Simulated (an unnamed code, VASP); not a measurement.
# One calculation of PtS2, two programs

Contents of INCAR:

```
PREC = Accurate ; ENCUT = 570
EDIFF = 1E-6 ; ISMEAR = 0
SIGMA = 0.05 ; LREAL = False
LASPH = True ; NELM = 200
ALGO = Normal ; ISIF = 2
LWAVE = False ; LCHARG = False
ISPIN = 2 ; MAGMOM = 0 0 0 0 0 0
LORBIT = 11 ; LMAXMIX = 4
LDAU = True ; LDAUTYPE = 1
LDAUL = 2 -1 ; LDAUU = 5 0
LDAUJ = 0.9 0 ; LDAUPRINT = 1
GGA = CA ; NBANDS = 43
GGA_COMPAT = False
```

The input KPOINTS:

```
Automatic mesh
0
Gamma
  6 6 2
```

POSCAR

```
PtS2
1.0
    3.5431995400      0.0000000000      0.0000000000
   -1.7715997700      3.0685008100      0.0000000000
    0.0000000000      0.0000000000     10.0776001800
Pt S
2 4
Direct
    0.0000000000      0.0000000000      0.0000000000
    0.0000000000      0.0000000000      0.5000000000
    0.3333333333      0.6666666667      0.1250000000
    0.6666666667      0.3333333333      0.3750000000
    0.3333333333      0.6666666667      0.6250000000
    0.6666666667      0.3333333333      0.8750000000
```

Input for the unnamed code:

```yaml
crystal:
  lattice:
    - [3.54319954, 0.0, 0.0]
    - [-1.77159977, 3.06850081, 0.0]
    - [0.0, 0.0, 10.07760018]
  atoms:
    - { symbol: Pt, position: [0.0, 0.0, 0.0], spin: 4.0 }
    - { symbol: S, position: [0.3333333333, 0.6666666667, 0.125] }
    - { symbol: S, position: [0.6666666667, 0.3333333333, 0.375] }
    - { symbol: Pt, position: [0.0, 0.0, 0.5], spin: 4.0 }
    - { symbol: S, position: [0.3333333333, 0.6666666667, 0.625] }
    - { symbol: S, position: [0.6666666667, 0.3333333333, 0.875] }
basis:
  ecutwfc: 420
  ecutrho_ratio: 4
kpoints:
  mp_grid: { grid: [6, 6, 2] }
hamiltonian:
  xc: lda
  hubbard:
    sites:
      - { site: 0, l: d, u: 5.0, j: 0.9, starting_ns: [{ spin: up, occupation_matrix: s0up }, { spin: down, occupation_matrix: s0down }] }
      - { site: 3, l: d, u: 5.0, j: 0.9, starting_ns: [{ spin: up, occupation_matrix: s3up }, { spin: down, occupation_matrix: s3down }] }
    occupation_matrices:
      s0up:
        matrix:
          - [0.97, 0.0, 0.0, 0.0, 0.0]
          - [0.0, 0.97, 0.0, 0.0, 0.0]
          - [0.0, 0.0, 0.97, 0.0, 0.0]
          - [0.0, 0.0, 0.0, 0.97, 0.0]
          - [0.0, 0.0, 0.0, 0.0, 0.97]
      s0down:
        matrix:
          - [0.02, 0.0, 0.0, 0.0, 0.0]
          - [0.0, 0.35618, 0.0, 0.0, -0.45426]
          - [0.0, 0.0, 0.02, 0.0, 0.0]
          - [0.0, 0.0, 0.0, 0.02, 0.0]
          - [0.0, -0.45426, 0.0, 0.0, 0.63382]
      s3up:
        matrix:
          - [0.97, 0.0, 0.0, 0.0, 0.0]
          - [0.0, 0.97, 0.0, 0.0, 0.0]
          - [0.0, 0.0, 0.97, 0.0, 0.0]
          - [0.0, 0.0, 0.0, 0.97, 0.0]
          - [0.0, 0.0, 0.0, 0.0, 0.97]
      s3down:
        matrix:
          - [0.02, 0.0, 0.0, 0.0, 0.0]
          - [0.0, 0.35618, 0.0, 0.0, -0.45426]
          - [0.0, 0.0, 0.02, 0.0, 0.0]
          - [0.0, 0.0, 0.0, 0.02, 0.0]
          - [0.0, -0.45426, 0.0, 0.0, 0.63382]
    ns_hold: { iters: 10 }
scf:
  occupations: { method: gaussian, width: 0.05 }
  lower_state_search: "off"
  max_iter: 150
output:
  forces: true
  stress: true
  eigenvalues: true
  populations: true
  hubbard: { sites: [{ site: 0, l: d }, { site: 3, l: d }] }
  write_density: true
  write_potential: true
  elf: true
  volumetric_format: npy
magnetization:
  spin_polarized: true
```

Alike in both runs: task single point; functional LDA; k mesh 6 × 6 × 2; occupations gaussian, width 0.05 eV; collinear spin; Hubbard terms Pt d U = 5.0 eV, J = 0.9 eV.

|  | VASP | unnamed code |
| --- | --- | --- |
| version | VASP 6.6.1 | unnamed code |
| potentials or method | VASP PAW LDA potentials, release 64 (Pt_sv_GW, S) | scalar-relativistic, plane waves, PAW |
| plane-wave cutoff (eV) | 570 | 420 |
| valence electrons in the cell | 60 | 60 |

```tsv
	VASP	unnamed code	unnamed code less VASP
gap on the k mesh at the Fermi level (eV)	0.38	0.32	-0.063
least direct gap on the mesh (eV)	1.17	1.08	-0.096
pressure (GPa)	-6.7	-4.9	+1.83
rms of the force components (eV/Å)	0.316	0.259	-0.0577
```

LDA's correlation is that of Perdew and Zunger in VASP and of Perdew and Wang (1992) in the unnamed code. The programs project onto different local orbitals, so the same U acts differently, and such runs can settle in different states. The unnamed code's warnings: seeded moment not kept, specified occupation not kept, symmetry narrowed by occupation matrices.

Spin-orbit coupling is off throughout.

How long it took:

- unnamed code: 8.3 s of wall time on 4 threads of an Arm Neoverse V2, started by `dft run input.yaml --threads 4 --pin off --max-ram 6144MiB --backend cpu --events-out ev --progress --plain --runs-dir out`.

Each time is that of a single run on a shared host, so it is rough. A run may also have computed things that aren't shown. The unnamed code was a development build.
